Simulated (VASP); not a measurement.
# MgSe (Imm2) in VASP: single point with PBEsol

Aim: the single point of MgSe with PBEsol.

Program: VASP 6.6.1. These are calculated values, not measurements. Logs are shortened: lines on timing, memory, paths and dates and some standing lists are left out, and cuts for length are marked.

**1. The cell of the first run**

It takes space group Imm2 (No. 44, orthorhombic). Conventional cell: a = 4.199 Å, b = 4.240 Å, c = 5.893 Å, α = 90.00°, β = 90.00°, γ = 90.00°. Within 3.4 Å of Mg (site symmetry mm2) lie 4 Se at 2.57 to 2.58 Å. Se (site symmetry mm2) has 4 Mg at 2.57 to 2.58 Å within 3.4 Å.

**2. Single point, PBEsol, non-collinear spin, zero start, spin-orbit coupling**

INCAR

```
  ALGO = Normal
  EDIFF = 1E-6
  ENCUT = 600
  GGA = PS
  GGA_COMPAT = False
  ISIF = 2
  ISMEAR = 0
  LASPH = True
  LCHARG = True
  LORBIT = 11
  LORBMOM = True
  LREAL = False
  LSORBIT = True
  LVHAR = True
  LWAVE = False
  MAGMOM = 0 0 0 0 0 0
  NBANDS = 20
  NELM = 200
  PREC = Accurate
  SIGMA = 0.01
```

KPOINTS

```
k-points
0
Gamma
  6 6 6
```

POSCAR

```
MgSe
1.0
    0.0144008779      2.9838157368      2.9464062026
    2.9838157368      0.0144008779      2.9464062026
    2.9982166146      2.9982166146     -0.0000000001
Mg Se
1 1
Direct
    0.0009865490      0.0009865490     -0.0009865490
    0.2490134510      0.2490134510      0.2509865490
```

Potentials or basis: VASP PAW PBE potentials, release 64 (Mg, Se).

Launch:

```bash
cat potpaw_PBE.64/Mg/POTCAR potpaw_PBE.64/Se/POTCAR > POTCAR
mpirun -np 1 vasp_ncl > vasp.out
```

OUTCAR:

```text
EDIFF = 1E-6
   ENCUT = 600
   GGA = PS
   ISIF = 2
   ISMEAR = 0
   LASPH = True
   LORBIT = 11
   LREAL = False
   LSORBIT = True
   NELM = 200
   PREC = Accurate

 ion  position               nearest neighbor table
   1  0.001  0.001  0.999-   2 2.57   2 2.57   2 2.58   2 2.58
   2  0.249  0.249  0.251-   1 2.57   1 2.57   1 2.58   1 2.58

  LATTYP: Found a body centered orthorhombic cell.
 ALAT       =     4.1993867658
 B/A-ratio  =     1.0096994718
 C/A-ratio  =     1.4032554594

  Lattice vectors:

 A1 = (   2.9838157367,   0.0144008778,  -2.9464062027)
 A2 = (  -2.9838157368,  -0.0144008779,  -2.9464062026)
 A3 = (   0.0144008779,   2.9838157368,   2.9464062026)

Analysis of symmetry for initial positions (statically):
=====================================================================
 Subroutine PRICEL returns:
 Original cell was already a primitive cell.

 Routine SETGRP: Setting up the symmetry group for a
 body centered orthorhombic supercell.

 Subroutine GETGRP returns: Found  4 space group operations
 (whereof  4 operations were pure point group operations)
 out of a pool of  8 trial point group operations.

The static configuration has the point symmetry C_2v.

Analysis of symmetry for dynamics (positions and initial velocities):
=====================================================================
 Subroutine PRICEL returns:
 Original cell was already a primitive cell.

 Routine SETGRP: Setting up the symmetry group for a
 body centered orthorhombic supercell.

 Subroutine GETGRP returns: Found  4 space group operations
 (whereof  4 operations were pure point group operations)
 out of a pool of  8 trial point group operations.

The dynamic configuration has the point symmetry C_2v.

Analysis of structural, dynamic, and magnetic symmetry:
=====================================================================
 Subroutine PRICEL returns:
 Original cell was already a primitive cell.

 Routine SETGRP: Setting up the symmetry group for a
 body centered orthorhombic supercell.

 Subroutine GETGRP returns: Found  4 space group operations
 (whereof  4 operations were pure point group operations)
 out of a pool of  8 trial point group operations.

The overall configuration has the point symmetry C_2v.

 Subroutine INISYM returns: Found  4 space group operations
 (whereof  4 operations are pure point group operations),
 and found     1 'primitive' translations

----------------------------------------------------------------------------------------

                                     Primitive cell

  volume of cell :      52.4634

  direct lattice vectors                    reciprocal lattice vectors
     0.014400878  2.983815737  2.946406203    -0.168383343  0.168383343  0.169698258
     2.983815737  0.014400878  2.946406203     0.168383343 -0.168383343  0.169698258
     2.998216615  2.998216615 -0.000000000     0.166765803  0.166765803 -0.169698258

  length of vectors
     4.193408309  4.193408309  4.240118599     0.292409642  0.292409642  0.290549763

  position of ions in fractional coordinates (direct lattice)
     0.000986549  0.000986549  0.999013451
     0.249013451  0.249013451  0.250986549

  ion indices of the primitive-cell ions
   primitive index   ion index
                 1           1
                 2           2

----------------------------------------------------------------------------------------

 KPOINTS: k-points

Automatic generation of k-mesh.
 Grid dimensions read from file:
 generate k-points for:    6    6    6

 Generating k-lattice:

  Cartesian coordinates                     Fractional coordinates (reciprocal lattice)
    -0.028063890  0.028063890  0.028283043     0.166666667  0.000000000  0.000000000
     0.028063890 -0.028063890  0.028283043     0.000000000  0.166666667  0.000000000
[... 98 lines left out ...]
 number of electron       8.0000000 magnetization       0.0000000     -0.0000000      0.0000000

 number of electron       8.0000000 magnetization       0.0000000     -0.0000000     -0.0000000

 Free energy of the ion-electron system (eV)
  ---------------------------------------------------
  ext. energy  EPLUGINS =         0.00000000
  ---------------------------------------------------
  free energy    TOTEN  =        -8.02201803 eV

  energy without entropy =       -8.02201803  energy(sigma->0) =       -8.02201803

 E-fermi :   0.8511     XC(G=0):  -8.3626

 val. band max:        0.7408358862   @ k =   0.0000   0.0000   0.0000
 cond. band min:       3.1026122508   @ k =   0.0000   0.0000   0.0000
 fundamental gap:      2.3617763646
 Fermi energy:         0.8511085577

 k-point     1 :       0.0000    0.0000    0.0000
  band No.  band energies     occupation
      1     -11.0350      1.00000
      2     -11.0350      1.00000
      3       0.3359      1.00000
      4       0.3359      1.00000
      5       0.7022      1.00000
      6       0.7022      1.00000
[... 541 lines left out ...]
     19      11.3363      0.00000
     20      11.3365      0.00000

 [... further k-points ...]

------------------------ aborting loop because EDIFF is reached ----------------------------------------

  FORCE on cell =-STRESS in cart. coord.  units (eV):
  Direction    XX          YY          ZZ          XY          YZ          ZX
  --------------------------------------------------------------------------------------
  -------------------------------------------------------------------------------------
  Total       -0.0641840     -0.0641840      0.0017922     -0.0679019      0.0000000      0.0000000
  in kB       -1.9601105     -1.9601105      0.0547326     -2.0736511      0.0000000      0.0000000
  external PRESSURE =      -1.2884961 kB  Pullay stress =       0.0000000 kB

 VOLUME and BASIS-vectors are now :
 -----------------------------------------------------------------------------
  energy-cutoff  :      600.00
  volume of cell :       52.46
      direct lattice vectors                 reciprocal lattice vectors
     0.014400878  2.983815737  2.946406203    -0.168383343  0.168383343  0.169698258
     2.983815737  0.014400878  2.946406203     0.168383343 -0.168383343  0.169698258
     2.998216615  2.998216615 -0.000000000     0.166765803  0.166765803 -0.169698258

 POSITION                                       TOTAL-FORCE (eV/Angst)
 -----------------------------------------------------------------------------------
      2.99822      2.99822      0.00581        -0.000000     -0.000000     -0.001600
      1.49911      1.49911      1.46739         0.000000      0.000000      0.001600
 -----------------------------------------------------------------------------------
    total drift:                                0.000000      0.000000      0.000097

  FREE ENERGIE OF THE ION-ELECTRON SYSTEM (eV)
  ---------------------------------------------------
  free  energy   TOTEN  =        -8.0220180291 eV

  energy  without entropy=       -8.0220180291  energy(sigma->0) =       -8.02201803

 orbital moment (x)

 # of ion     p       d       tot
 ----------------------------------------
  1        -0.000  -0.000  -0.000
  2         0.000   0.000   0.000
 ----------------------------------------
           -0.000   0.000  -0.000

 orbital moment (y)

 # of ion     p       d       tot
 ----------------------------------------
  1         0.000   0.000   0.000
  2        -0.000  -0.000  -0.000
 ----------------------------------------
           -0.000  -0.000  -0.000

 orbital moment (z)

 # of ion     p       d       tot
 ----------------------------------------
  1         0.000   0.000   0.000
  2         0.000   0.000   0.000
 ----------------------------------------
            0.000   0.000   0.000

 Spin-Orbit-Coupling matrix elements

 Ion:    1  E_soc:     -0.0001005
 l=   1
     0.0000000    -0.0000167    -0.0000166
    -0.0000167     0.0000000    -0.0000167
    -0.0000166    -0.0000167     0.0000000
 l=   2
     0.0000000    -0.0000001     0.0000000    -0.0000001    -0.0000000
    -0.0000001     0.0000000    -0.0000000    -0.0000001    -0.0000000
     0.0000000    -0.0000000     0.0000000    -0.0000000     0.0000000
    -0.0000001    -0.0000001    -0.0000000     0.0000000    -0.0000000
    -0.0000000    -0.0000000     0.0000000    -0.0000000     0.0000000
 l=   3
     0.0000000     0.0000000     0.0000000     0.0000000     0.0000000     0.0000000     0.0000000
     0.0000000     0.0000000     0.0000000     0.0000000     0.0000000     0.0000000     0.0000000
     0.0000000     0.0000000     0.0000000     0.0000000     0.0000000     0.0000000     0.0000000
     0.0000000     0.0000000     0.0000000     0.0000000     0.0000000     0.0000000     0.0000000
     0.0000000     0.0000000     0.0000000     0.0000000     0.0000000     0.0000000     0.0000000
     0.0000000     0.0000000     0.0000000     0.0000000     0.0000000     0.0000000     0.0000000
     0.0000000     0.0000000     0.0000000     0.0000000     0.0000000     0.0000000     0.0000000

 Ion:    2  E_soc:     -0.0355744
 l=   1
     0.0000000    -0.0059300    -0.0059187
    -0.0059300     0.0000000    -0.0059300
    -0.0059187    -0.0059300     0.0000000
 l=   2
     0.0000000    -0.0000013     0.0000000    -0.0000013    -0.0000014
    -0.0000013     0.0000000    -0.0000011    -0.0000013    -0.0000004
     0.0000000    -0.0000011     0.0000000    -0.0000011     0.0000000
    -0.0000013    -0.0000013    -0.0000011     0.0000000    -0.0000004
    -0.0000014    -0.0000004     0.0000000    -0.0000004     0.0000000
 l=   3
     0.0000000     0.0000000     0.0000000     0.0000000     0.0000000     0.0000000     0.0000000
     0.0000000     0.0000000     0.0000000     0.0000000     0.0000000     0.0000000     0.0000000
     0.0000000     0.0000000     0.0000000     0.0000000     0.0000000     0.0000000     0.0000000
     0.0000000     0.0000000     0.0000000     0.0000000     0.0000000     0.0000000     0.0000000
     0.0000000     0.0000000     0.0000000     0.0000000     0.0000000     0.0000000     0.0000000
     0.0000000     0.0000000     0.0000000     0.0000000     0.0000000     0.0000000     0.0000000
     0.0000000     0.0000000     0.0000000     0.0000000     0.0000000     0.0000000     0.0000000

 total charge

# of ion       s       p       d       tot
------------------------------------------
    1        0.168   0.138   0.032   0.337
    2        1.430   2.498   0.008   3.936
--------------------------------------------------
tot          1.598   2.636   0.040   4.274

 magnetization (x)

# of ion       s       p       d       tot
------------------------------------------
    1        0.000   0.000   0.000   0.000
    2        0.000   0.000  -0.000   0.000
--------------------------------------------------
tot          0.000   0.000  -0.000   0.000

 magnetization (y)

# of ion       s       p       d       tot
------------------------------------------
    1        0.000  -0.000   0.000  -0.000
    2        0.000  -0.000   0.000  -0.000
--------------------------------------------------
tot          0.000  -0.000   0.000  -0.000

 magnetization (z)

# of ion       s       p       d       tot
------------------------------------------
    1       -0.000   0.000   0.000  -0.000
    2        0.000   0.000   0.000   0.000
--------------------------------------------------
tot         -0.000   0.000   0.000  -0.000
```

Run time: 7 min. Hardware: 1 thread of Intel Xeon 8259CL, shared host; peak memory 0.48 GiB.

Results:

```yaml
Free_energy: -8.0220 eV
Pressure: -0.1 GPa
Net_moment: 0.00 μB per cell
Valence_electrons_inside_the_program's_atomic_spheres: Mg 0.34; Se 3.94
```

Stress tensor (GPa, compression positive):
```
-0.20 -0.21  0.00
-0.21 -0.20  0.00
 0.00  0.00  0.01
```

Moments on the atoms (μB; x, y, z):
```
Mg  0.00 0.00 0.00
Se  0.00 0.00 0.00
```

Caveat: the PAW data sets were made with another functional, which shifts forces and pressure a little.
